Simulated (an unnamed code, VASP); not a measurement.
**Lu3Au: VASP beside the unnamed code**

```xyz
4
Lattice="-3.0217 3.0217 3.0217 3.0217 -3.0217 3.0217 3.0217 3.0217 -3.0217" Properties=species:S:1:pos:R:3 pbc="T T T"
Lu    3.0217    0.0000    0.0000
Lu    0.0000    3.0217    0.0000
Lu    0.0000    0.0000    3.0217
Au    0.0000    0.0000    0.0000
```

Alike in both runs: functional PBE; k mesh 4 × 4 × 4; occupations gaussian, width 0.1 eV; no spin polarisation.

The unnamed code relaxed the structure, and its values are those at the end. VASP's run is a single point on that final structure, the one shown.

```csv
,VASP,unnamed code
version,VASP 6.6.1,unnamed code
potentials or method,"VASP PAW PBE potentials, release 64 (Lu, Au)","scalar-relativistic, plane waves, PAW"
plane-wave cutoff (eV),520,420
valence electrons in the cell,86,94
```

VASP gave:

| Property | Result |
| --- | --- |
| gap on the k mesh at the Fermi level (eV) | none |
| pressure (GPa) | -0.9 |

Task: What did the unnamed code give for the same quantities?

Result: gap on the k mesh at the Fermi level (eV): none; pressure (GPa): 0.0.

A gap of «none» marks a metal or a gap that the smearing closes. The functional is the same, so the differences come from potentials, cutoffs and numerics. VASP's potentials hold 86 valence electrons a cell and the unnamed code's 94, so a difference there can come from the potentials and not from the codes.

The k mesh is coarse, so the values compare programs but aren't converged. Neither program's run includes spin-orbit coupling.

Time and hardware:

|  | VASP | unnamed code |
| --- | --- | --- |
| wall time | not given | 10 s |
| run on | 1 core | 1 thread |
| processor | AMD EPYC 7R43 (Zen 3) | Intel Xeon Platinum 8488C (Sapphire Rapids) |
| launch command | `mpirun -np 1 vasp_std > vasp.out` | `dft run input.yaml --threads 1 --pin off --max-ram 2048MiB --backend cpu --events-out ev --progress --plain --runs-dir out` |

Each time is that of a single run on a host shared with other jobs, which can slow it. The unnamed code's time covers its whole relaxation, of 4 steps. The unnamed code was a development build.
